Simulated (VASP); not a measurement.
# TiO2 in VASP: a series of runs, part 3 of 3

VASP 6.6.1. Earlier steps stand in the parts before.

### Step 4. Single point, PBE+D3(BJ)

This run uses another cell than the first one.

Input file INCAR:

```
PREC = Accurate
ENCUT = 520
EDIFF = 1E-6
ISMEAR = 0
SIGMA = 0.02
LREAL = F
LASPH = T
NELM = 120
ALGO = Normal
ISIF = 2
LWAVE = F
LCHARG = T
LDIPOL = T
IDIPOL = 3
DIPOL = 0.5 0.5 0.500
GGA = PE
IVDW = 12
LELF = T
LVHAR = T
LVACPOTAV = T
NBANDS = 19
GGA_COMPAT = F
NELMDL = -8
```

Input file KPOINTS:

```
Automatic mesh
0
Gamma
  9 9 1
```

Input file POSCAR:

```
TiO2
1.0
    2.9270000000      0.0000000000      0.0000000000
   -1.4635000000      2.5348563569      0.0000000000
    0.0000000000      0.0000000000     32.0000000000
Ti O
1 2
Direct
    0.0000000000      0.0000000000      0.5000000000
    0.3333333333      0.6666666667      0.5283125000
    0.6666666667      0.3333333333      0.4716875000
```

Potentials or basis: VASP PAW PBE potentials, release 64 (Ti_sv, O).

Run with:

```
cat potpaw_PBE.64/Ti_sv/POTCAR potpaw_PBE.64/O/POTCAR > POTCAR
mpirun -np 1 vasp_std > vasp.out
```

OUTCAR:

```text
PREC = Accurate
   ENCUT = 520
   EDIFF = 1E-6
   ISMEAR = 0
   LREAL = F
   LASPH = T
   NELM = 120
   ISIF = 2
   GGA = PE
   IVDW = 12
   NELMDL = -8
 IVDW          = 12

 ion  position               nearest neighbor table
   1  0.000  0.000  0.500-   2 1.92   3 1.92   3 1.92   2 1.92   3 1.92   2 1.92
   2  0.333  0.667  0.528-   1 1.92   1 1.92   1 1.92
   3  0.667  0.333  0.472-   1 1.92   1 1.92   1 1.92

  LATTYP: Found a hexagonal cell.
 ALAT       =     2.9270000000
 C/A-ratio  =    10.9326955928

  Lattice vectors:

 A1 = (   2.9270000000,   0.0000000000,   0.0000000000)
 A2 = (  -1.4635000000,   2.5348563569,   0.0000000000)
 A3 = (   0.0000000000,   0.0000000000,  32.0000000000)

Analysis of symmetry for initial positions (statically):
=====================================================================
 Subroutine PRICEL returns:
 Original cell was already a primitive cell.

 Routine SETGRP: Setting up the symmetry group for a
 hexagonal supercell.

 Subroutine GETGRP returns: Found 12 space group operations
 (whereof 12 operations were pure point group operations)
 out of a pool of 24 trial point group operations.

The static configuration has the point symmetry D_3d.

Analysis of symmetry for dynamics (positions and initial velocities):
=====================================================================
 Subroutine PRICEL returns:
 Original cell was already a primitive cell.

 Routine SETGRP: Setting up the symmetry group for a
 hexagonal supercell.

 Subroutine GETGRP returns: Found 12 space group operations
 (whereof 12 operations were pure point group operations)
 out of a pool of 24 trial point group operations.

The dynamic configuration has the point symmetry D_3d.

 Subroutine INISYM returns: Found 12 space group operations
 (whereof 12 operations are pure point group operations),
 and found     1 'primitive' translations

----------------------------------------------------------------------------------------

                                     Primitive cell

  volume of cell :     237.4248

  direct lattice vectors                    reciprocal lattice vectors
     2.927000000  0.000000000  0.000000000     0.341646737  0.197249836  0.000000000
    -1.463500000  2.534856357  0.000000000     0.000000000  0.394499671  0.000000000
     0.000000000  0.000000000 32.000000000     0.000000000  0.000000000  0.031250000

  length of vectors
     2.927000000  2.927000000 32.000000000     0.394499671  0.394499671  0.031250000

  position of ions in fractional coordinates (direct lattice)
     0.000000000  0.000000000  0.500000000
     0.333333333  0.666666667  0.528312500
     0.666666667  0.333333333  0.471687500

  ion indices of the primitive-cell ions
   primitive index   ion index
                 1           1
                 2           2
                 3           3

----------------------------------------------------------------------------------------

 KPOINTS: Automatic mesh

[... 27 lines left out ...]
  0.333333 -0.000000  0.000000      6.000000
  0.444444  0.000000  0.000000      6.000000
  0.111111  0.111111  0.000000      6.000000
  0.222222  0.111111  0.000000     12.000000
  0.333333  0.111111  0.000000     12.000000
  0.444444  0.111111  0.000000      6.000000
  0.222222  0.222222  0.000000      6.000000
  0.333333  0.222222  0.000000     12.000000
  0.333333  0.333333  0.000000      2.000000
   k-points           NKPTS =     12   k-points in BZ     NKDIM =     12   number of bands    NBANDS=     19
   number of dos      NEDOS =    301   number of ions     NIONS =      3
   total plane-waves  NPLWV = 138240
   dimension x,y,z NGX =    24 NGY =   24 NGZ =  240
   dimension x,y,z NGXF=    48 NGYF=   48 NGZF=  480
   ions per type =               1   2
   NGX,Y,Z   is equivalent  to a cutoff of  13.63, 13.63, 12.47 a.u.
   NGXF,Y,Z  is equivalent  to a cutoff of  27.26, 27.26, 24.94 a.u.
 SYSTEM =  unknown system
   PREC   = accura    normal or accurate (medium, high low for compatibility)
   ISTART =      0    job   : 0-new  1-cont  2-samecut
   ICHARG =      2    charge: 1-file 2-atom 10-const
   ISPIN  =      1    spin polarized calculation?
   LNONCOLLINEAR =      F non collinear calculations
   LSORBIT =      F    spin-orbit coupling
   LASPH  =      T    aspherical Exc in radial PAW
   ENCUT  =  520.0 eV  38.22 Ry    6.18 a.u.   5.44  5.44 59.50*2*pi/ulx,y,z
   NELM   =    120;   NELMIN=  2; NELMDL= -8     # of ELM steps
   EDIFF  = 0.1E-05   stopping-criterion for ELM
   LREAL  =      F    real-space projection
   EDIFFG = 0.1E-04   stopping-criterion for IOM
   NSW    =      0    number of steps for IOM
   IBRION =     -1    ionic relax: 0-MD 1-quasi-New 2-CG
   NFREE  =      0    steps in history (QN), initial steepest desc. (CG)
   ISIF   =      2    stress and relaxation
   ISYM   =      2    0-nonsym 1-usesym 2-fastsym
   POTIM  = 0.5000    time-step for ionic-motion
   TEBEG  =    0.0;   TEEND  =   0.0 temperature during run
   PSTRESS=    0.0 pullay stress
   NELECT =      24.0000    total number of electrons
   NUPDOWN=      -1.0000    fix difference up-down
   EMIN   =  10.00;   EMAX   =-10.00  energy-range for DOS
   EFERMI =   0.00;   METHOD = LEGACY
   ISMEAR =     0;   SIGMA  =   0.02  broadening in eV -4-tet -1-fermi 0-gaus
   EFERMI_NEDOS =   21; number of points for ismear=-14 and -15
   IALGO  =     38    algorithm
   IMIX   =      4    mixing-type and parameters
     AMIX     =   0.40;   BMIX     =  1.00
     AMIX_MAG =   1.60;   BMIX_MAG =  1.00
  volume/ion in A,a.u.               =      79.14       534.07
  Fermi-wavevector in a.u.,A,eV,Ry     =   0.762611  1.441126  7.912821  0.581576
  Thomas-Fermi vector in A             =   1.862111
   LORBIT       =      0    0 simple, 1 ext, 2 COOP (PROOUT), +10 PAW based schemes
   GGA     = PE    functional components
   LHFCALC =     F    Hartree Fock is set to
   AEXX    =    0.0000 exact exchange contribution
   IVDW    =    12    specifies the selected vdW correction
   LEPSILON=     F    determine dielectric tensor
   LRPA    =     F    only Hartree local field effects (RPA)
 non-spin polarized calculation
 Gauss-broadening in eV      SIGMA  =   0.02
  energy-cutoff  :      520.00
  volume of cell :      237.42
 maximum number of plane-waves:      6515
 NGX is ok and might be reduce to    24
   NGX = 11   NGY = 11   NGZ =119

 dipolmoment           0.000000      0.000000      0.000000 electrons x Angstroem

 number of electron      23.9999996 magnetization

 dipolmoment           0.000000      0.000000     -0.000000 electrons x Angstroem

 Free energy of the ion-electron system (eV)
  ---------------------------------------------------
  ext. energy  EPLUGINS =         0.00000000
  ---------------------------------------------------
  free energy    TOTEN  =       -26.27763278 eV

  energy without entropy =      -26.27763278  energy(sigma->0) =      -26.27763278

 E-fermi :  -6.4241     XC(G=0):  -1.8036

 val. band max:       -6.5363896270   @ k =   0.2222   0.1111   0.0000
 cond. band min:      -3.5966043112   @ k =   0.0000   0.0000   0.0000
 fundamental gap:      2.9397853158
 Fermi energy:        -6.4241221510

 k-point     1 :       0.0000    0.0000    0.0000
  band No.  band energies     occupation
      1     -62.6113      2.00000
      2     -38.9196      2.00000
      3     -38.5812      2.00000
      4     -38.5812      2.00000
      5     -24.3494      2.00000
      6     -22.1622      2.00000
[... 241 lines left out ...]
      6     -22.7890      2.00000
[... 11 lines left out ...]
     18       7.2830      0.00000
     19       7.7253      0.00000

------------------------ aborting loop because EDIFF is reached ----------------------------------------

 vacuum level on the upper side and lower side of the slab       (xc-potential included)        -0.136        -0.136

 Edisp (eV)   -0.42257

 E8    (eV) :    -0.1761

  FORCE on cell =-STRESS in cart. coord.  units (eV):
  Direction    XX          YY          ZZ          XY          YZ          ZX
  --------------------------------------------------------------------------------------
  -------------------------------------------------------------------------------------
  Total       4.44405     4.44405     3.45688     0.00000     0.00000     0.00000
  in kB      29.98911    29.98911    23.32755     0.00000     0.00000     0.00000
  external pressure =       27.77 kB  Pullay stress =        0.00 kB

 VOLUME and BASIS-vectors are now :
 -----------------------------------------------------------------------------
  energy-cutoff  :      520.00
  volume of cell :      237.42
      direct lattice vectors                 reciprocal lattice vectors
     2.927000000  0.000000000  0.000000000     0.341646737  0.197249836  0.000000000
    -1.463500000  2.534856357  0.000000000     0.000000000  0.394499671  0.000000000
     0.000000000  0.000000000 32.000000000     0.000000000  0.000000000  0.031250000

 POSITION                                       TOTAL-FORCE (eV/Angst)
 -----------------------------------------------------------------------------------
      0.00000      0.00000     16.00000         0.000000      0.000000      0.000000
     -0.00000      1.68990     16.90600        -0.000000      0.000000      1.937545
      1.46350      0.84495     15.09400         0.000000      0.000000     -1.937545
 -----------------------------------------------------------------------------------
    total drift:                                0.000000      0.000000      0.000000

  FREE ENERGIE OF THE ION-ELECTRON SYSTEM (eV)
  ---------------------------------------------------
  free  energy   TOTEN  =       -26.7002016195 eV

  energy  without entropy=      -26.7002016195  energy(sigma->0) =      -26.70020162

 vacuum level on the upper side and lower side of the slab         1.595         1.595
```

stdout:

```text
POSCAR found type information on POSCAR TiO
 POSCAR found :  2 types and       3 ions
 scaLAPACK will be used
 LDA part: xc-table for (Slater+PW92), standard interpolation
 POSCAR, INCAR and KPOINTS ok, starting setup
 FFT: planning ... GRIDC
 FFT: planning ... GRID_SOFT
 FFT: planning ... GRID
 WAVECAR not read
 entering main loop
```

Wall time 83 s (1 thread of Intel Xeon 6975P-C (Granite Rapids), shared host); peak memory 0.36 GiB.

What came out:

```
Free energy                            : -26.7002 eV
Largest force                          : 1.938 eV/Å
Band gap on the k mesh                 : 2.94 eV (least direct gap 3.11 eV)
Dispersion energy per atom             : -0.141 eV
Ionisation potential of the upper face : 8.13 eV
```

Forces in eV/Å, atoms in the order of the input:
```
Ti   0.000  0.000  0.000
O    0.000  0.000  1.938
O    0.000  0.000 -1.938
```

Levels at points of the mesh, in eV from the valence-band top:
| k point | band 9 | band 10 | band 11 | band 12 | band 13 | band 14 | band 15 | band 16 |
| --- | --- | --- | --- | --- | --- | --- | --- | --- |
| (0.00, 0.00, 0.00) | -3.92 | -0.80 | -0.17 | -0.17 | 2.94 | 2.94 | 4.99 | 7.42 |

### Step 5. Single point, PBE+D3(BJ)

This run uses another cell than the first one.

Input file INCAR:

```
SYSTEM = TiO2
PREC     = Accurate       ! precision mode
ENCUT    = 520            ! plane-wave cutoff, eV
EDIFF    = 1E-6           ! SCF threshold, eV
ISMEAR   = 0              ! smearing method
SIGMA    = 0.02           ! smearing width, eV
LREAL    = .False.        ! projectors in reciprocal space
LASPH    = .True.         ! aspherical terms in the spheres
NELM     = 120            ! most SCF steps
ALGO     = Normal         ! electronic algorithm
ISIF     = 2              ! what is computed and relaxed
LWAVE    = .False.        ! write WAVECAR
LCHARG   = .False.        ! write CHGCAR
LDIPOL   = .True.       
IDIPOL   = 3            
DIPOL    = 0.5 0.5 0.500
GGA      = PE             ! functional
IVDW     = 12             ! dispersion correction
NBANDS   = 19             ! bands
GGA_COMPAT= .False.      
NELMDL   = -8
```

Input file KPOINTS:

```
Automatic mesh
0
Gamma
  9 9 1
  0 0 0
```

Input file POSCAR:

```
TiO2
1.0
    2.9270000000      0.0000000000      0.0000000000
   -1.4635000000      2.5348563569      0.0000000000
    0.0000000000      0.0000000000     32.0000000000
Ti O
1 2
Direct
    0.0000000000      0.0000000000      0.5000000000
    0.3333333333      0.6666666667      0.5296250000
    0.6666666667      0.3333333333      0.4703750000
```

Run with:

```
cat potpaw_PBE.64/Ti_sv/POTCAR potpaw_PBE.64/O/POTCAR > POTCAR
mpirun -np 1 vasp_std > vasp.out
```

Run time: 94 s. Hardware: 1 thread of Intel Xeon 6975P-C (Granite Rapids), shared host; peak memory 0.38 GiB.

The run converged. Its results:

* Free energy: -26.8221 eV
* Largest force: 0.973 eV/Å
* Band gap on the k mesh: 2.92 eV (least direct gap 3.04 eV)
* Dispersion energy per atom: -0.140 eV

Forces on the atoms (eV/Å):
```
Ti   0.000  0.000  0.000
O    0.000  0.000  0.973
O    0.000  0.000 -0.973
```

Levels at points of the mesh, in eV from the valence-band top:
| k point | band 8 | band 9 | band 10 | band 11 | band 12 | band 13 | band 14 | band 15 | band 16 | band 17 |
| --- | --- | --- | --- | --- | --- | --- | --- | --- | --- | --- |
| (0.00, 0.00, 0.00) | -3.81 | -3.81 | -0.71 | -0.11 | -0.11 | 2.92 | 2.92 | 4.81 | 7.44 | 7.44 |

### Step 6. The runs side by side

| cell | gap on the mesh (eV) | largest force (eV/Å) |
| --- | --- | --- |
| a = 2.878, b = 2.878, c = 32.000 Å, angles 90.0, 90.0, 120.0°, 3 atoms, atomic positions A | 3.07 | 1.02 |
| a = 2.878, b = 2.878, c = 32.000 Å, angles 90.0, 90.0, 120.0°, 3 atoms, atomic positions B | 3.01 | 0.06 |
| a = 2.927, b = 2.927, c = 32.000 Å, angles 90.0, 90.0, 120.0°, 3 atoms, atomic positions C | 2.94 | 1.94 |
| a = 2.927, b = 2.927, c = 32.000 Å, angles 90.0, 90.0, 120.0°, 3 atoms, atomic positions D | 2.92 | 0.97 |

Alike in all rows: task single point; level PBE+D3(BJ); potentials or basis VASP PAW PBE potentials, release 64 (Ti_sv, O); no spin polarisation; k mesh 9 × 9 × 1; cutoff (eV) 520; smearing gaussian 0.02 eV.

Absolute energies hang on the potentials; compare differences alone.
